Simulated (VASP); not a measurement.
# Fe4Ni4H (P4/mmm) in VASP: single point with PBE

Aim: the single point of Fe4Ni4H with PBE.

Everything below comes from runs of VASP 6.6.1. Logs are shortened: lines on timing, memory, paths and dates and some standing lists are left out, and cuts for length are marked.

### 1 The cell of the first run

The structure is tetragonal, space group P4/mmm (No. 123). Conventional cell: a = 5.025 Å, b = 5.025 Å, c = 3.675 Å, α = 90.00°, β = 90.00°, γ = 90.00°. Fe (site symmetry 4/mmm) has 2 H at 1.84 Å within 2.4 Å. Within 3.3 Å of Fe (site symmetry mmm) lie 4 Fe at 2.51 Å and 8 Ni at 2.56 Å and 4 H at 3.11 Å. Within 3.3 Å of Fe (site symmetry 4/mmm) lie 4 Fe at 2.51 Å and 8 Ni at 2.54 Å. Within 2.6 Å of Ni (site symmetry m2m) lie 1 H at 1.80 Å and 4 Ni at 2.48 to 2.55 Å and 8 Fe at 2.54 to 2.57 Å. Within 2.4 Å of H (site symmetry 4/mmm) lie 4 Ni at 1.80 Å and 2 Fe at 1.84 Å.

### 2 Single point, PBE, collinear spin, ferromagnetic start

INCAR

```
SYSTEM = Fe4Ni4H
  ALGO = Normal
  EDIFF = 1E-7
  ENCUT = 520
  GGA = PE
  ISIF = 2
  ISMEAR = 0
  ISPIN = 2
  LASPH = .True.
  LCHARG = .False.
  LMAXMIX = 4
  LORBIT = 11
  LREAL = .False.
  LWAVE = .False.
  MAGMOM = 2.35 3.03 3.03 2.94 0.75 0.75 0.75 0.75 0
  NBANDS = 50
  NELM = 150
  PREC = Accurate
  SIGMA = 0.1
```

KPOINTS

```
k-points
0
Gamma
  4 4 6
  0 0 0
```

POSCAR

```
Fe4Ni4H
1.0
    5.0252525418      0.0000000000      0.0000000000
    0.0000000000      5.0252525418      0.0000000000
    0.0000000000      0.0000000000      3.6745798263
Fe Ni H
4 4 1
Direct
    0.0000000000      0.0000000000      0.0000000000
    0.0000000000      0.5000000000      0.0000000000
    0.5000000000      0.0000000000      0.0000000000
    0.5000000000      0.5000000000      0.0000000000
    0.2532732404      0.2532732404      0.5000000000
    0.2532732404      0.7467267596      0.5000000000
    0.7467267596      0.2532732404      0.5000000000
    0.7467267596      0.7467267596      0.5000000000
    0.0000000000      0.0000000000      0.5000000000
```

Potentials or basis: VASP PAW PBE potentials, release 64 (Fe, Ni, H).

Started as:

```
$ cat potpaw_PBE.64/Fe/POTCAR potpaw_PBE.64/Ni/POTCAR potpaw_PBE.64/H/POTCAR > POTCAR
$ mpirun -np 1 vasp_std > vasp.out
```

OUTCAR:

```text
SYSTEM = Fe4Ni4H
   EDIFF = 1E-7
   ENCUT = 520
   GGA = PE
   ISIF = 2
   ISMEAR = 0
   ISPIN = 2
   LASPH = .True.
   LORBIT = 11
   LREAL = .False.
   NELM = 150
   PREC = Accurate

 ion  position               nearest neighbor table
   1  0.000  0.000  0.000-   9 1.84   9 1.84   2 2.51   3 2.51   2 2.51   3 2.51   5 2.57   5 2.57
                             6 2.57   7 2.57   8 2.57   6 2.57   7 2.57   8 2.57
   2  0.000  0.500  0.000-   1 2.51   4 2.51   1 2.51   4 2.51   7 2.56   8 2.56   5 2.56   6 2.56
                             7 2.56   8 2.56   5 2.56   6 2.56
   3  0.500  0.000  0.000-   1 2.51   4 2.51   4 2.51   1 2.51   7 2.56   8 2.56   5 2.56   6 2.56
                             7 2.56   8 2.56   5 2.56   6 2.56
   4  0.500  0.500  0.000-   2 2.51   3 2.51   3 2.51   2 2.51   7 2.54   8 2.54   5 2.54   6 2.54
                             7 2.54   8 2.54   5 2.54   6 2.54
   5  0.253  0.253  0.500-   9 1.80   7 2.48   6 2.48   4 2.54   4 2.54   6 2.55   7 2.55   3 2.56
                             2 2.56   3 2.56   2 2.56   1 2.57   1 2.57
   6  0.253  0.747  0.500-   9 1.80   8 2.48   5 2.48   4 2.54   4 2.54   5 2.55   8 2.55   2 2.56
                             3 2.56   2 2.56   3 2.56   1 2.57   1 2.57
   7  0.747  0.253  0.500-   9 1.80   8 2.48   5 2.48   4 2.54   4 2.54   5 2.55   8 2.55   2 2.56
                             3 2.56   2 2.56   3 2.56   1 2.57   1 2.57
   8  0.747  0.747  0.500-   9 1.80   7 2.48   6 2.48   4 2.54   4 2.54   7 2.55   6 2.55   3 2.56
                             2 2.56   3 2.56   2 2.56   1 2.57   1 2.57
   9  0.000  0.000  0.500-   5 1.80   6 1.80   7 1.80   8 1.80   1 1.84   1 1.84

  LATTYP: Found a simple tetragonal cell.
 ALAT       =     5.0252525418
 C/A-ratio  =     0.7312229178

  Lattice vectors:

 A1 = (   5.0252525418,   0.0000000000,   0.0000000000)
 A2 = (   0.0000000000,   5.0252525418,   0.0000000000)
 A3 = (   0.0000000000,   0.0000000000,   3.6745798263)

Analysis of symmetry for initial positions (statically):
=====================================================================
 Subroutine PRICEL returns:
 Original cell was already a primitive cell.

 Routine SETGRP: Setting up the symmetry group for a
 simple tetragonal supercell.

 Subroutine GETGRP returns: Found 16 space group operations
 (whereof 16 operations were pure point group operations)
 out of a pool of 16 trial point group operations.

The static configuration has the point symmetry D_4h.

Analysis of symmetry for dynamics (positions and initial velocities):
=====================================================================
 Subroutine PRICEL returns:
 Original cell was already a primitive cell.

 Routine SETGRP: Setting up the symmetry group for a
 simple tetragonal supercell.

 Subroutine GETGRP returns: Found 16 space group operations
 (whereof 16 operations were pure point group operations)
 out of a pool of 16 trial point group operations.

The dynamic configuration has the point symmetry D_4h.

Analysis of structural, dynamic, and magnetic symmetry:
=====================================================================
 Subroutine PRICEL returns:
 Original cell was already a primitive cell.

 Routine SETGRP: Setting up the symmetry group for a
 simple tetragonal supercell.

 Subroutine GETGRP returns: Found 16 space group operations
 (whereof 16 operations were pure point group operations)
 out of a pool of 16 trial point group operations.

The overall configuration has the point symmetry D_4h.

 Subroutine INISYM returns: Found 16 space group operations
 (whereof 16 operations are pure point group operations),
 and found     1 'primitive' translations

----------------------------------------------------------------------------------------

                                     Primitive cell

  volume of cell :      92.7948

  direct lattice vectors                    reciprocal lattice vectors
     5.025252542  0.000000000  0.000000000     0.198994974  0.000000000  0.000000000
     0.000000000  5.025252542  0.000000000     0.000000000  0.198994974  0.000000000
     0.000000000  0.000000000  3.674579826     0.000000000  0.000000000  0.272139958

  length of vectors
     5.025252542  5.025252542  3.674579826     0.198994974  0.198994974  0.272139958

  position of ions in fractional coordinates (direct lattice)
     0.000000000  0.000000000  0.000000000
     0.000000000  0.500000000  0.000000000
     0.500000000  0.000000000  0.000000000
     0.500000000  0.500000000  0.000000000
     0.253273240  0.253273240  0.500000000
     0.253273240  0.746726760  0.500000000
     0.746726760  0.253273240  0.500000000
     0.746726760  0.746726760  0.500000000
     0.000000000  0.000000000  0.500000000

  ion indices of the primitive-cell ions
   primitive index   ion index
                 1           1
                 2           2
                 3           3
                 4           4
                 5           5
                 6           6
                 7           7
                 8           8
                 9           9

----------------------------------------------------------------------------------------

 KPOINTS: k-points

Automatic generation of k-mesh.
 Grid dimensions read from file:
 generate k-points for:    4    4    6

 Generating k-lattice:

  Cartesian coordinates                     Fractional coordinates (reciprocal lattice)
     0.049748744  0.000000000  0.000000000     0.250000000  0.000000000  0.000000000
     0.000000000  0.049748744  0.000000000     0.000000000  0.250000000  0.000000000
     0.000000000  0.000000000  0.045356660     0.000000000  0.000000000  0.166666667

  Length of vectors
     0.049748744  0.049748744  0.045356660

  Shift w.r.t. Gamma in fractional coordinates (k-lattice)
     0.000000000  0.000000000  0.000000000

 Subroutine IBZKPT returns following result:
 ===========================================

 Found     24 irreducible k-points:

 Following reciprocal coordinates:
            Coordinates               Weight
  0.000000  0.000000  0.000000      1.000000
  0.250000  0.000000  0.000000      4.000000
  0.500000  0.000000  0.000000      2.000000
  0.250000  0.250000  0.000000      4.000000
  0.500000  0.250000  0.000000      4.000000
  0.500000  0.500000  0.000000      1.000000
[... 16 lines left out ...]
  0.500000  0.250000  0.500000      4.000000
  0.500000  0.500000  0.500000      1.000000
   k-points           NKPTS =     24   k-points in BZ     NKDIM =     24   number of bands    NBANDS=     50
   number of dos      NEDOS =    301   number of ions     NIONS =      9
   total plane-waves  NPLWV =  44800
   dimension x,y,z NGX =    40 NGY =   40 NGZ =   28
   dimension x,y,z NGXF=    80 NGYF=   80 NGZF=   56
   ions per type =               4   4   1
   NGX,Y,Z   is equivalent  to a cutoff of  13.23, 13.23, 12.67 a.u.
   NGXF,Y,Z  is equivalent  to a cutoff of  26.47, 26.47, 25.34 a.u.
 SYSTEM =  Fe4Ni4H
   PREC   = accura    normal or accurate (medium, high low for compatibility)
   ISTART =      0    job   : 0-new  1-cont  2-samecut
   ICHARG =      2    charge: 1-file 2-atom 10-const
   ISPIN  =      2    spin polarized calculation?
   LNONCOLLINEAR =      F non collinear calculations
   LSORBIT =      F    spin-orbit coupling
   LASPH  =      T    aspherical Exc in radial PAW
   ENCUT  =  520.0 eV  38.22 Ry    6.18 a.u.   9.34  9.34  6.83*2*pi/ulx,y,z
   NELM   =    150;   NELMIN=  2; NELMDL= -5     # of ELM steps
   EDIFF  = 0.1E-06   stopping-criterion for ELM
   LREAL  =      F    real-space projection
   EDIFFG = 0.1E-05   stopping-criterion for IOM
   NSW    =      0    number of steps for IOM
   IBRION =     -1    ionic relax: 0-MD 1-quasi-New 2-CG
   NFREE  =      0    steps in history (QN), initial steepest desc. (CG)
   ISIF   =      2    stress and relaxation
   ISYM   =      2    0-nonsym 1-usesym 2-fastsym
   POTIM  = 0.5000    time-step for ionic-motion
   TEBEG  =    0.0;   TEEND  =   0.0 temperature during run
   PSTRESS=    0.0 pullay stress
   NELECT =      73.0000    total number of electrons
   NUPDOWN=      -1.0000    fix difference up-down
   EMIN   =  10.00;   EMAX   =-10.00  energy-range for DOS
   EFERMI =   0.00;   METHOD = LEGACY
   ISMEAR =     0;   SIGMA  =   0.10  broadening in eV -4-tet -1-fermi 0-gaus
   EFERMI_NEDOS =   21; number of points for ismear=-14 and -15
   IALGO  =     38    algorithm
   IMIX   =      4    mixing-type and parameters
     AMIX     =   0.40;   BMIX     =  1.00
     AMIX_MAG =   1.60;   BMIX_MAG =  1.00
  volume/ion in A,a.u.               =      10.31        69.58
  Fermi-wavevector in a.u.,A,eV,Ry     =   1.511267  2.855881 31.074740  2.283929
  Thomas-Fermi vector in A             =   2.621347
   LORBIT       =     11    0 simple, 1 ext, 2 COOP (PROOUT), +10 PAW based schemes
   GGA     = PE    functional components
   LHFCALC =     F    Hartree Fock is set to
   AEXX    =    0.0000 exact exchange contribution
   IVDW    =     0    specifies the selected vdW correction
   LEPSILON=     F    determine dielectric tensor
   LRPA    =     F    only Hartree local field effects (RPA)
 spin polarized calculation
 Gauss-broadening in eV      SIGMA  =   0.10
  energy-cutoff  :      520.00
  volume of cell :       92.79
 maximum number of plane-waves:      2526
 NGX is ok and might be reduce to    40
   NGX = 19   NGY = 19   NGZ = 13

 number of electron      73.0000021 magnetization      12.9452044

 Free energy of the ion-electron system (eV)
  ---------------------------------------------------
  ext. energy  EPLUGINS =         0.00000000
  ---------------------------------------------------
  free energy    TOTEN  =       -58.68244024 eV

  energy without entropy =      -58.66704763  energy(sigma->0) =      -58.67474393

 E-fermi :   7.6060     XC(G=0): -13.0413

 val. band max:        7.6018689444   @ k =   0.5000   0.5000   0.1667
 cond. band min:       7.6278901583   @ k =   0.5000   0.5000   0.3333
 fundamental gap:      0.0260212139
 Fermi energy:         7.6060272814

 spin component 1

 k-point     1 :       0.0000    0.0000    0.0000
  band No.  band energies     occupation
      1      -2.5987      1.00000
      2       0.6313      1.00000
      3       2.3934      1.00000
      4       2.6074      1.00000
      5       3.0123      1.00000
      6       3.1067      1.00000
[... 1213 lines left out ...]
     47       8.3428      0.00000
     48       8.3428      0.00000
 Fermi energy:         7.6060272814

 spin component 2

 k-point     1 :       0.0000    0.0000    0.0000
  band No.  band energies     occupation
      1      -2.5092      1.00000
      2       1.0051      1.00000
      3       3.5209      1.00000
      4       3.5209      1.00000
      5       3.6006      1.00000
      6       3.7661      1.00000
[... 1213 lines left out ...]
     47       9.9660      0.00000
     48      10.0410      0.00000
 [bands above 48 left out]

------------------------ aborting loop because EDIFF is reached ----------------------------------------

  FORCE on cell =-STRESS in cart. coord.  units (eV):
  Direction    XX          YY          ZZ          XY          YZ          ZX
  --------------------------------------------------------------------------------------
  -------------------------------------------------------------------------------------
  Total       -0.0605989     -0.0605989      0.0338869      0.0000000     -0.0000000      0.0000000
  in kB       -1.0462899     -1.0462899      0.5850851      0.0000000     -0.0000000      0.0000000
  external PRESSURE =      -0.5024982 kB  Pullay stress =       0.0000000 kB

 VOLUME and BASIS-vectors are now :
 -----------------------------------------------------------------------------
  energy-cutoff  :      520.00
  volume of cell :       92.79
      direct lattice vectors                 reciprocal lattice vectors
     5.025252542  0.000000000  0.000000000     0.198994974  0.000000000  0.000000000
     0.000000000  5.025252542  0.000000000     0.000000000  0.198994974  0.000000000
     0.000000000  0.000000000  3.674579826     0.000000000  0.000000000  0.272139958

 POSITION                                       TOTAL-FORCE (eV/Angst)
 -----------------------------------------------------------------------------------
      0.00000      0.00000      0.00000        -0.000000     -0.000000     -0.000000
      0.00000      2.51263      0.00000        -0.000000     -0.000000     -0.000000
      2.51263      0.00000      0.00000        -0.000000     -0.000000     -0.000000
      2.51263      2.51263      0.00000        -0.000000     -0.000000     -0.000000
      1.27276      1.27276      1.83729         0.008212      0.008212     -0.000000
      1.27276      3.75249      1.83729         0.008212     -0.008212     -0.000000
      3.75249      1.27276      1.83729        -0.008212      0.008212      0.000000
      3.75249      3.75249      1.83729        -0.008212     -0.008212     -0.000000
      0.00000      0.00000      1.83729        -0.000000     -0.000000     -0.000000
 -----------------------------------------------------------------------------------
    total drift:                               -0.000000      0.000000     -0.000000

  FREE ENERGIE OF THE ION-ELECTRON SYSTEM (eV)
  ---------------------------------------------------
  free  energy   TOTEN  =       -58.6824402391 eV

  energy  without entropy=      -58.6670476270  energy(sigma->0) =      -58.67474393

 total charge

# of ion       s       p       d       tot
------------------------------------------
    1        0.445   0.515   6.265   7.225
    2        0.465   0.483   6.162   7.111
    3        0.465   0.483   6.162   7.111
    4        0.467   0.493   6.177   7.138
    5        0.497   0.536   8.333   9.366
    6        0.497   0.536   8.333   9.366
    7        0.497   0.536   8.333   9.366
    8        0.497   0.536   8.333   9.366
    9        0.520   0.043   0.000   0.563
--------------------------------------------------
tot          4.351   4.162  58.098  66.611

 magnetization (x)

# of ion       s       p       d       tot
------------------------------------------
    1       -0.001  -0.012   2.494   2.481
    2        0.004  -0.018   2.779   2.765
    3        0.004  -0.018   2.779   2.765
    4        0.004  -0.017   2.672   2.659
    5       -0.026  -0.060   0.669   0.584
    6       -0.026  -0.060   0.669   0.584
    7       -0.026  -0.060   0.669   0.584
    8       -0.026  -0.060   0.669   0.584
    9       -0.011  -0.001   0.000  -0.013
--------------------------------------------------
tot         -0.104  -0.307  13.402  12.992
```

Run time: 5.5 min. Hardware: 1 thread of Intel Xeon Platinum 8259CL at 2.50GHz (Skylake/Cascade Lake), shared host; peak memory 0.33 GiB.

What came out:

| Property | Result |
| --- | --- |
| Free energy | -58.6824 eV |
| Pressure | -0.1 GPa |
| Largest force | 0.012 eV/Å |
| Net moment | 12.95 μB per cell |
| Site moments | Fe +2.48, +2.77, +2.66 (each value once); Ni +0.58; H -0.01 μB |
| Valence electrons inside the program's atomic spheres | Fe 7.22, 7.11, 7.14 (each value once); Ni 9.37; H 0.56 |

Forces on the atoms (eV/Å):
```
Fe   0.000  0.000  0.000
Fe   0.000  0.000  0.000
Fe   0.000  0.000  0.000
Fe   0.000  0.000  0.000
Ni   0.008  0.008  0.000
Ni   0.008 -0.008  0.000
Ni  -0.008  0.008  0.000
Ni  -0.008 -0.008  0.000
H    0.000  0.000  0.000
```

Levels at points of the mesh, in eV from the Fermi level:
Spin up:
```tsv
k point	band 40	band 41	band 42	band 43	band 44	band 45	band 46	band 47
(0.00, 0.00, 0.00)	-0.66	-0.20	0.51	0.53	0.53	1.19	1.51	2.29
(0.50, 0.00, 0.00)	-1.06	-0.92	-0.89	1.07	1.14	1.29	1.51	4.76
(0.50, 0.50, 0.00)	-1.35	-0.70	-0.69	-0.68	-0.68	5.26	6.37	6.99
(0.00, 0.00, 0.50)	-0.83	-0.77	-0.70	-0.49	-0.38	-0.38	-0.20	5.00
(0.50, 0.00, 0.50)	-0.88	-0.86	-0.86	-0.75	-0.72	1.76	2.85	3.20
(0.50, 0.50, 0.50)	-1.43	-0.10	0.64	0.66	0.68	0.68	0.72	0.74
```
Spin down:
```tsv
k point	band 26	band 27	band 28	band 29	band 30	band 31	band 32	band 33	band 34	band 35
(0.00, 0.00, 0.00)	-0.85	-0.67	0.05	0.17	0.45	0.78	0.81	1.08	1.08	1.19
(0.50, 0.00, 0.00)	-0.82	-0.81	-0.76	0.14	0.38	0.40	0.40	0.44	0.49	0.54
(0.50, 0.50, 0.00)	-0.09	-0.07	-0.05	-0.04	-0.02	-0.02	0.06	0.27	0.62	0.65
(0.00, 0.00, 0.50)	-0.89	-0.76	-0.61	-0.50	-0.30	-0.30	-0.17	0.17	0.36	0.36
(0.50, 0.00, 0.50)	-1.16	-1.15	-1.08	-1.01	-0.86	0.13	0.25	0.27	0.32	0.80
(0.50, 0.50, 0.50)	-1.41	-1.30	-1.21	0.14	0.21	0.21	0.22	0.23	0.26	0.26
```
